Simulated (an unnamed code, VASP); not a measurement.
BaTl4S4: VASP beside the unnamed code

```
Ba Tl S
1.0
     6.00865    0.00000    0.00000
    -3.00432    5.20364    0.00000
     0.00000    0.00000    9.02623
Ba Tl S
1 4 4
Direct
  0.00000 0.00000 0.18858
  0.50000 0.00000 0.50089
  0.00000 0.50000 0.50089
  0.50000 0.50000 0.50089
  0.00000 0.00000 0.53940
  0.50000 0.00000 0.89128
  0.00000 0.50000 0.89128
  0.50000 0.50000 0.89128
  0.00000 0.00000 0.75378
```

Alike in both runs: task relaxation of cell and atoms; functional PBE; k mesh 3 × 3 × 2; occupations gaussian, width 0.1 eV; no spin polarisation.

|  | VASP | unnamed code |
| --- | --- | --- |
| version | VASP 6.6.1 | unnamed code |
| potentials or method | VASP PAW PBE potentials, release 64 (Ba_sv, Tl_d, S), cutoff 600 eV | scalar-relativistic, plane waves, PAW |
| valence electrons in the cell | 86 | 86 |

```tsv
	VASP	unnamed code	unnamed code less VASP
gap on the k mesh at the Fermi level, each at its own relaxed structure (eV)	0.17	0.21	+0.034
relaxed volume (Å³/atom)	39.71	39.36	-0.349
relaxed length of the cell vector where the two differ most in proportion (Å)	9.745	9.691	-0.0535
```

Spin-orbit coupling is off throughout. Noted on VASP's run: the volume moved by over 15 %.

Time and hardware:

- unnamed code: 75 s of wall time on 1 thread of an Intel Xeon 6975P-C (Granite Rapids), started by `dft run input.yaml --threads 1 --pin off --max-ram 2560MiB --backend cpu --events-out ev --progress --plain --runs-dir out`.

Each time is that of a single run on a shared host, so it is rough. The unnamed code's time covers its whole relaxation, of 15 steps. The unnamed code was a development build. These times show the scale of the cost.
